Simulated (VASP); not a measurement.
**HfTe2: single point with PBE+D3(BJ)**

The system is HfTe2, a slab with vacuum.

```xyz
6
Lattice="3.9048 0.0000 0.0000 -1.9524 3.3817 0.0000 0.0000 0.0000 24.6800" Properties=species:S:1:pos:R:3 pbc="T T T"
Hf    0.0000    0.0000    6.2950
Hf    1.9524   -1.1272   13.8150
Te    0.0000    2.2545    8.0900
Te    1.9524    1.1272    4.5000
Te    1.9524    1.1272   15.6100
Te    3.9048    0.0000   12.0200
```

This cell differs from its parent crystal: layers slid over each other.

```yaml
Program: VASP 6.6.1
Task: single point
Functional: PBE
Dispersion: D3(BJ)
Potentials_or_basis: VASP PAW PBE potentials, release 64 (Hf_pv, Te)
Cutoff: 400 eV
k_mesh: 9 × 9 × 1
Occupations: gaussian, width 0.1 eV
Spin: no spin polarisation
Dipole_correction: yes
Further_INCAR_settings: ALGO = Normal; EDIFF = 1e-06; NBANDS = 31; NELMDL = -8
```

```yaml
Largest_force: 0.061 eV/Å
Band_gap_on_the_k_mesh: zero (bands 22 and 23 overlap by 0.59 eV)
Dispersion_energy_per_atom: -0.348 eV
```

Forces in eV/Å, atoms in the order of the input:
```
Hf   0.000  0.000  0.043
Hf   0.000  0.000 -0.043
Te   0.000  0.000  0.061
Te   0.000  0.000  0.046
Te   0.000  0.000 -0.046
Te   0.000  0.000 -0.061
```

Levels at points of the mesh, in eV from the Fermi level:
| k point | band 19 | band 20 | band 21 | band 22 | band 23 | band 24 | band 25 | band 26 |
| --- | --- | --- | --- | --- | --- | --- | --- | --- |
| (0.00, 0.00, 0.00) | 0.51 | 0.51 | 0.55 | 0.55 | 0.89 | 1.03 | 1.03 | 1.03 |

Wall time 5.4 min on 1 thread of Intel Xeon 8481C (shared host), peak memory 0.38 GiB.

Caveat: the cell differs from its parent crystal (layers slid over each other); spin-orbit coupling is left out, which moves the levels of the heavy elements.
